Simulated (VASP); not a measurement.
**TiN: single point with PBE**

The system is TiN.

```
CELL_PARAMETERS angstrom
0.00000 2.11900 2.11900
2.11900 0.00000 2.11900
2.11900 2.11900 0.00000
ATOMIC_POSITIONS crystal
Ti 0.00000 0.00000 0.00000
N 0.50000 0.50000 0.50000
```

| Quantity | Value |
| --- | --- |
| Program | VASP 6.6.1 |
| Task | single point |
| Functional | PBE |
| Potentials or basis | VASP PAW PBE potentials, release 64 (Ti_sv, N) |
| Cutoff | 520 eV |
| k mesh | 13 × 13 × 13 |
| Occupations | methfessel-paxton, width 0.1 eV |
| Spin | no spin polarisation |
| Dipole correction | no |
| k mesh for the DOS | 20 × 20 × 20 |
| Occupations for the DOS | tetrahedron |
| Further INCAR settings | ALGO = Normal; EDIFF = 1e-06; NBANDS = 16 |

```json
{"Valence electrons inside the program's atomic spheres": "Ti 10.39; N 3.76"}
```

Levels at points of the mesh, in eV from the Fermi level:
```tsv
k point	band 6	band 7	band 8	band 9	band 10	band 11	band 12	band 13
(0.00, 0.00, 0.00)	-2.06	-2.06	-2.06	-0.62	-0.62	-0.62	0.57	0.57
(0.50, 0.00, 0.00)	-8.10	-5.50	-5.50	1.68	1.68	2.35	5.74	5.74
(0.50, 0.50, 0.00)	-5.85	-3.25	-3.25	-3.08	1.64	2.38	2.38	3.61
```

Run time: 53 s on 1 thread of Intel(R) Xeon(R) Processor (Emerald Rapids), with other jobs on the host, peak memory 0.2 GiB.

Caveat: an odd number of electrons without spin polarisation forces a metal; a magnetic or distorted state may lie lower.
